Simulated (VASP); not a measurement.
# P (Cmce) in VASP: further runs, part 2 of 2

VASP 6.6.1. The steps go on from the part before.

## (3) Single point, PBE+D3(BJ)

This run uses another cell than the first one, of 17.64 Å³/atom.

The input, INCAR:

```
SYSTEM = P
PREC = Accurate
ENCUT = 520
EDIFF = 1E-6
ISMEAR = 0
SIGMA = 0.1
LREAL = .False.
LASPH = .True.
NELM = 100
ALGO = Normal
ISIF = 2
LWAVE = .False.
LCHARG = .False.
GGA = PE
IVDW = 12
NBANDS = 18
```

The input, KPOINTS:

```
regular mesh
0
Gamma
  14 14 10
  0 0 0
```

The input, POSCAR:

```
P
1.0
    1.6612621438     -5.0957604168      0.0000000000
    1.6612621438      5.0957604168      0.0000000000
    0.0000000000      0.0000000000      4.1668618235
P
4
Direct
    0.1063803446      0.8936196554      0.9280972034
    0.6063803446      0.3936196554      0.5719027966
    0.8936196554      0.1063803446      0.0719027966
    0.3936196554      0.6063803446      0.4280972034
```

Potentials or basis: VASP PAW PBE potentials, release 64 (P).

On the command line:

```console
cat potpaw_PBE.64/P/POTCAR > POTCAR
mpirun -np 1 vasp_std > vasp.out
```

OUTCAR:

```text
SYSTEM = P
   PREC = Accurate
   ENCUT = 520
   EDIFF = 1E-6
   ISMEAR = 0
   LREAL = .False.
   LASPH = .True.
   NELM = 100
   ISIF = 2
   GGA = PE
   IVDW = 12
 IVDW          = 12

 ion  position               nearest neighbor table
   1  0.106  0.894  0.928-   2 2.23   2 2.23   3 2.25
   2  0.606  0.394  0.572-   1 2.23   1 2.23   4 2.25
   3  0.894  0.106  0.072-   4 2.23   4 2.23   1 2.25
   4  0.394  0.606  0.428-   3 2.23   3 2.23   2 2.25

  LATTYP: Found a base centered orthorhombic cell.
[... 706 lines left out ...]

 E8    (eV) :    -0.6028

  FORCE on cell =-STRESS in cart. coord.  units (eV):
  Direction    XX          YY          ZZ          XY          YZ          ZX
  --------------------------------------------------------------------------------------
  -------------------------------------------------------------------------------------
  Total      -0.16479    -0.15013    -0.15567     0.00000    -0.00000     0.00000
  in kB      -3.74236    -3.40956    -3.53541     0.00000    -0.00000     0.00000
  external pressure =       -3.56 kB  Pullay stress =        0.00 kB

 VOLUME and BASIS-vectors are now :
 -----------------------------------------------------------------------------
  energy-cutoff  :      520.00
  volume of cell :       70.55
      direct lattice vectors                 reciprocal lattice vectors
     1.661262144 -5.095760417  0.000000000     0.300975979 -0.098120783  0.000000000
     1.661262144  5.095760417  0.000000000     0.300975979  0.098120783  0.000000000
     0.000000000  0.000000000  4.166861823     0.000000000  0.000000000  0.239988759

 POSITION                                       TOTAL-FORCE (eV/Angst)
 -----------------------------------------------------------------------------------
      1.66126      4.01158      3.86725         0.000000      0.040075     -0.047885
      1.66126     -1.08418      2.38304         0.000000      0.040075      0.047885
      1.66126     -4.01158      0.29961         0.000000     -0.040075      0.047885
      1.66126      1.08418      1.78382         0.000000     -0.040075     -0.047885
 -----------------------------------------------------------------------------------
    total drift:                               -0.000000     -0.000000      0.000000

  FREE ENERGIE OF THE ION-ELECTRON SYSTEM (eV)
  ---------------------------------------------------
  free  energy   TOTEN  =       -22.9686086563 eV

  energy  without entropy=      -22.9680513748  energy(sigma->0) =      -22.96833002
```

OSZICAR:

```text
N       E                     dE             d eps       ncg     rms          rms(c)
DAV:   1     0.545389345180E+02    0.54539E+02   -0.84085E+03 12312   0.954E+02
DAV:   2    -0.181074235858E+02   -0.72646E+02   -0.69827E+02 16406   0.150E+02
DAV:   3    -0.214798691236E+02   -0.33724E+01   -0.33447E+01 16130   0.320E+01
DAV:   4    -0.215126643501E+02   -0.32795E-01   -0.32769E-01 16032   0.382E+00
DAV:   5    -0.215131231860E+02   -0.45884E-03   -0.45877E-03 15640   0.433E-01    0.103E+01
DAV:   6    -0.214167370927E+02    0.96386E-01   -0.50048E-02 14718   0.122E+00    0.610E+00
DAV:   7    -0.213768044697E+02    0.39933E-01   -0.89302E-02 14988   0.164E+00    0.292E-01
DAV:   8    -0.213766454728E+02    0.15900E-03   -0.99673E-03 13874   0.587E-01    0.146E-01
DAV:   9    -0.213767000280E+02   -0.54555E-04   -0.52257E-04 16160   0.133E-01    0.723E-02
DAV:  10    -0.213767130810E+02   -0.13053E-04   -0.59909E-05 15036   0.417E-02    0.299E-02
DAV:  11    -0.213767210497E+02   -0.79686E-05   -0.11262E-05 14384   0.228E-02    0.820E-03
DAV:  12    -0.213767215749E+02   -0.52521E-06   -0.59727E-07  7876   0.507E-03
   1 F= -.22968609E+02 E0= -.22968330E+02  d E =-.557282E-03
```

stdout:

```text
POSCAR found type information on POSCAR P
 POSCAR found :  1 types and       4 ions
 scaLAPACK will be used
 LDA part: xc-table for (Slater+PW92), standard interpolation
 POSCAR, INCAR and KPOINTS ok, starting setup
 FFT: planning ... GRIDC
 FFT: planning ... GRID_SOFT
 FFT: planning ... GRID
 WAVECAR not read
 entering main loop
```

It took 3.9 min on 1 thread of AMD EPYC 9R45 (Zen 5), shared host; peak memory 0.4 GiB.

Results:

- Free energy: -22.9686 eV
- Pressure: -0.4 GPa
- Largest force: 0.062 eV/Å
- Band gap on the k mesh: zero (bands 10 and 11 overlap by 0.26 eV)
- Dispersion energy per atom: -0.398 eV

Forces in eV/Å, atoms in the order of the input:
```
P    0.000  0.040 -0.048
P    0.000  0.040  0.048
P    0.000 -0.040  0.048
P    0.000 -0.040 -0.048
```

Levels at points of the mesh, in eV from the Fermi level:
```csv
k point,band 6,band 7,band 8,band 9,band 10,band 11,band 12,band 13,band 14,band 15
"(0.00, 0.00, 0.00)",-4.27,-4.08,-2.87,-2.67,-1.39,1.03,1.24,1.89,3.44,5.44
"(0.50, 0.00, 0.00)",-5.02,-3.22,-3.22,-2.67,-2.67,0.80,0.80,1.08,1.08,3.38
"(0.50, 0.50, 0.00)",-5.28,-4.37,-2.17,-1.83,-0.37,0.45,0.66,2.46,3.14,5.74
"(0.00, 0.00, 0.50)",-5.16,-3.09,-3.09,-0.88,-0.88,1.46,1.46,2.21,2.21,5.32
"(0.50, 0.00, 0.50)",-5.91,-5.76,-5.76,-2.11,-2.11,1.61,1.61,4.74,4.74,6.28
"(0.50, 0.50, 0.50)",-3.17,-2.43,-2.43,-1.26,-1.26,1.32,1.32,2.72,2.72,2.78
```
